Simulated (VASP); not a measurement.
**NiO: single point with PBE**

NiO:

```xyz
4
Lattice="4.1700 2.0850 2.0850 2.0850 4.1700 2.0850 2.0850 2.0850 4.1700" Properties=species:S:1:pos:R:3 pbc="T T T"
Ni    0.0000    0.0000    0.0000
Ni    4.1700    4.1700    4.1700
O     2.0677    2.0677    2.0677
O     6.2723    6.2723    6.2723
```

```json
{
 "Program": "VASP 6.6.1",
 "Task": "single point",
 "Functional": "PBE",
 "Potentials or basis": "VASP PAW PBE potentials, release 64 (Ni, O)",
 "Cutoff": "600 eV",
 "k mesh": "4 × 4 × 4",
 "Occupations": "gaussian, width 0.01 eV",
 "Spin": "collinear spin, antiferromagnetic start",
 "Starting moments": "[2.0, -2.0, 0.0, 0.0] μB",
 "Dipole correction": "no",
 "Further INCAR settings": "ALGO = Normal; EDIFF = 1e-06; NBANDS = 28"
}
```

- Pressure: 3.4 GPa
- Largest force: 0.342 eV/Å
- Band gap on the k mesh: 0.86 eV
- Net moment: 0.00 μB per cell
- Site moments: Ni +1.37, -1.36; O +0.00 μB
- Valence electrons inside the program's atomic spheres: Ni 8.97, 9.03; O 4.98

Forces on the atoms (eV/Å):
```
Ni   0.000  0.000  0.000
Ni   0.000  0.000  0.000
O    0.197  0.197  0.197
O   -0.197 -0.197 -0.197
```

Stress tensor (GPa, compression positive):
```
 3.37 -0.38 -0.38
-0.38  3.37 -0.38
-0.38 -0.38  3.37
```

Levels at points of the mesh, in eV from the valence-band top:
Spin up:
| k point | band 14 | band 15 | band 16 | band 17 | band 18 | band 19 |
| --- | --- | --- | --- | --- | --- | --- |
| (0.00, 0.00, 0.00) | -0.66 | -0.66 | -0.34 | 2.10 | 2.10 | 2.20 |
| (0.50, 0.00, 0.00) | -0.47 | -0.34 | -0.18 | 1.57 | 1.58 | 8.04 |
| (0.50, 0.50, 0.00) | -0.47 | -0.32 | -0.19 | 2.15 | 2.20 | 6.17 |
| (0.50, 0.50, 0.50) | -0.64 | -0.24 | -0.24 | 1.61 | 1.61 | 4.76 |
Spin down:
```
           k point  band 14  band 15  band 16  band 17  band 18  band 19
(0.00, 0.00, 0.00)    -0.64    -0.64    -0.40     1.98     1.98     2.22
(0.50, 0.00, 0.00)    -0.33    -0.24    -0.17     1.38     1.45     8.12
(0.50, 0.50, 0.00)    -0.46    -0.30    -0.19     2.04     2.13     6.17
(0.50, 0.50, 0.50)    -0.78    -0.01    -0.01     1.39     1.39     4.90
```

Run time: 2.1 min on 1 thread of Intel(R) Xeon(R) Processor (Emerald Rapids), on a shared host, peak memory 0.32 GiB.

Caveat: the k points lie up to 0.62 Å⁻¹ apart. A k mesh can miss the band edges.
